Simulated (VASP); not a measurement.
TbBOs: single point with PBE

Crystal: TbBOs.

```
CELL_PARAMETERS angstrom
3.03045 0.00000 0.00000
0.00000 3.03045 0.00000
0.00000 0.00000 5.18057
ATOMIC_POSITIONS crystal
Tb 0.50000 0.50000 0.00000
B 0.50000 0.50000 0.50000
Os 0.00000 0.00000 0.50000
```

The cell was generated, and may not be a known phase.

```json
{"Program": "VASP 6.6.1", "Task": "single point", "Functional": "PBE", "Potentials or basis": "VASP PAW PBE potentials, release 64 (Tb_3, B, Os), 4f in core", "Cutoff": "600 eV", "k mesh": "16 × 16 × 10", "Occupations": "gaussian, width 0.1 eV", "Spin": "no spin polarisation", "Dipole correction": "no", "Further INCAR settings": "ALGO = Normal; EDIFF = 1e-06; NBANDS = 17"}
```

- Pressure: 0.7 GPa
- Band gap on the k mesh: zero (bands 10 and 11 overlap by 2.59 eV)

Stress tensor (GPa, compression positive):
```
0.75 0.00 0.00
0.00 0.75 0.00
0.00 0.00 0.63
```

Levels at points of the mesh, in eV from the Fermi level:
```
           k point  band 8  band 9  band 10  band 11  band 12  band 13
(0.00, 0.00, 0.00)   -1.52   -1.28    -1.28    -0.32     0.08     1.30
(0.50, 0.00, 0.00)   -2.12   -1.43    -0.71    -0.25     0.58     3.81
(0.50, 0.50, 0.00)   -2.69   -2.69     0.59     0.82     0.85     3.28
(0.00, 0.00, 0.50)   -1.90   -1.51    -1.05    -1.05    -0.55     0.83
(0.50, 0.00, 0.50)   -2.92   -0.86    -0.08     0.43     1.40     2.85
(0.50, 0.50, 0.50)   -3.09   -2.25    -1.63    -1.29     0.59     2.84
```

Wall time 99 s on 1 thread of Intel(R) Xeon(R) 6975P-C (Granite Rapids), on a shared host, peak memory 0.43 GiB.

Caveat: spin-orbit coupling is left out, which moves the levels of the heavy elements; the 4f electrons are frozen in the core, so they carry no moment and show no levels. Spin polarisation is off, so any magnetic state and its effect on volume and gap are missing.
